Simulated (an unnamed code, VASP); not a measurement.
# Two plane-wave programs on Na5CuPdO2

Contents of POSCAR:

```
Na5CuPdO2
1.0
    4.5094070000      0.0000000000      0.0000000000
    0.0000000000      4.5094070000      0.0000000000
    0.0000000000      0.0000000000      8.1188160000
O Na Cu Pd
2 5 1 1
Direct
    0.0000000000      0.0000000000      0.2198000000
    0.0000000000      0.0000000000      0.7802000000
    0.5000000000      0.0000000000      0.2622000000
    0.0000000000      0.5000000000      0.2622000000
    0.5000000000      0.0000000000      0.7378000000
    0.0000000000      0.5000000000      0.7378000000
    0.0000000000      0.0000000000      0.5000000000
    0.0000000000      0.0000000000      0.0000000000
    0.5000000000      0.5000000000      0.5000000000
```

INCAR.step1

```
SYSTEM = Na5CuPdO2
PREC     = Accurate       ! precision mode
ENCUT    = 660            ! plane-wave cutoff, eV
ISMEAR   = -1             ! smearing method
SIGMA    = 0.1            ! smearing width, eV
LREAL    = .FALSE.        ! projectors in reciprocal space
LASPH    = .TRUE.         ! aspherical terms in the spheres
NELM     = 120            ! most SCF steps
NBANDS   = 44             ! bands
GGA      = PE             ! functional
ALGO     = Normal         ! electronic algorithm
EDIFF    = 1E-5           ! SCF threshold, eV
LWAVE    = .TRUE.         ! write WAVECAR
LCHARG   = .FALSE.        ! write CHGCAR
GGA_COMPAT= .FALSE.
```

INCAR.step2

```
SYSTEM = Na5CuPdO2
PREC     = Accurate       ! precision mode
ENCUT    = 660            ! plane-wave cutoff, eV
EDIFF    = 1E-6           ! SCF threshold, eV
ISMEAR   = -1             ! smearing method
SIGMA    = 0.1            ! smearing width, eV
LREAL    = .FALSE.        ! projectors in reciprocal space
LASPH    = .TRUE.         ! aspherical terms in the spheres
NELM     = 120            ! most SCF steps
ALGO     = Normal         ! electronic algorithm
ISIF     = 2              ! what is computed and relaxed
LWAVE    = .FALSE.        ! write WAVECAR
LCHARG   = .FALSE.        ! write CHGCAR
METAGGA  = R2SCAN         ! meta-GGA
LMIXTAU  = .TRUE.       
NBANDS   = 44             ! bands
ISTART   = 1            
GGA_COMPAT= .FALSE.
```

The input KPOINTS:

```
Automatic mesh
0
G
  8 8 4
  0 0 0
```

Input for the unnamed code:

```yaml
crystal:
  lattice:
    - [4.509407, 0.0, 0.0]
    - [0.0, 4.509407, 0.0]
    - [0.0, 0.0, 8.118816]
  atoms:
    - { symbol: O, position: [0.0, 0.0, 0.2198] }
    - { symbol: O, position: [0.0, 0.0, 0.7802] }
    - { symbol: Na, position: [0.5, 0.0, 0.2622] }
    - { symbol: Na, position: [0.0, 0.5, 0.2622] }
    - { symbol: Na, position: [0.5, 0.0, 0.7378] }
    - { symbol: Na, position: [0.0, 0.5, 0.7378] }
    - { symbol: Cu, position: [0.0, 0.0, 0.0] }
    - { symbol: Na, position: [0.0, 0.0, 0.5] }
    - { symbol: Pd, position: [0.5, 0.5, 0.5] }
  symmetry: { tolerance: 0.0003 }
kpoints:
  mp_grid: { grid: [8, 8, 4], shift: [0, 0, 0] }
  band_path:
    path:
      - [0.0, 0.0, 0.0]
      - [0.0, 0.5, 0.0]
      - [0.5, 0.5, 0.0]
      - [0.0, 0.0, 0.0]
      - [0.0, 0.0, 0.5]
      - [0.0, 0.5, 0.5]
      - [0.5, 0.5, 0.5]
      - [0.0, 0.0, 0.5]
      - [0.0, 0.5, 0.0]
      - [0.0, 0.5, 0.5]
      - [0.5, 0.5, 0.0]
    npoints: 6
magnetization:
  spin_polarized: false
scf:
  occupations: { method: fermi_dirac }
  lower_state_search: "off"
  max_iter: 200
hamiltonian:
  pseudopotentials: { kind: paw }
  xc: r2scan
basis:
  ecutwfc: 500
  fft_grid_basis: typed
output:
  forces: true
  stress: true
  eigenvalues: true
  populations: true
  elf: true
  write_potential: true
  volumetric_format: npy
  dos:
    e_range: [-12, 8]
    de: 0.05
    projected: { site_lists: { Cu: [Cu], Na: [Na], O: [O], Pd: [Pd] } }
checkpoint:
  read: saved_state
```

Alike in both runs: task single point; functional r2SCAN; k mesh 8 × 8 × 4; no spin polarisation.

```csv
,VASP,unnamed code
version,VASP 6.6.1,unnamed code
potentials or method,"VASP PAW PBE potentials, release 64 (O, Na_pv, Cu, Pd)",PAW plane waves
plane-wave cutoff (eV),660,500
occupations,"fermi-dirac, width 0.1 eV",fermi-dirac
valence electrons in the cell,68,94
```

The unnamed code gave:

```
pressure (GPa)                     : 2.0
rms of the force components (eV/Å) : 0.117
```

Question: Which values does VASP return?

Answer: Pressure (GPa): 1.9; rms of the force components (eV/Å): 0.127.

VASP's potentials were made for PBE, not for r2SCAN. VASP's potentials hold 68 valence electrons a cell and the unnamed code's 94, so a difference there can come from the potentials and not from the codes.
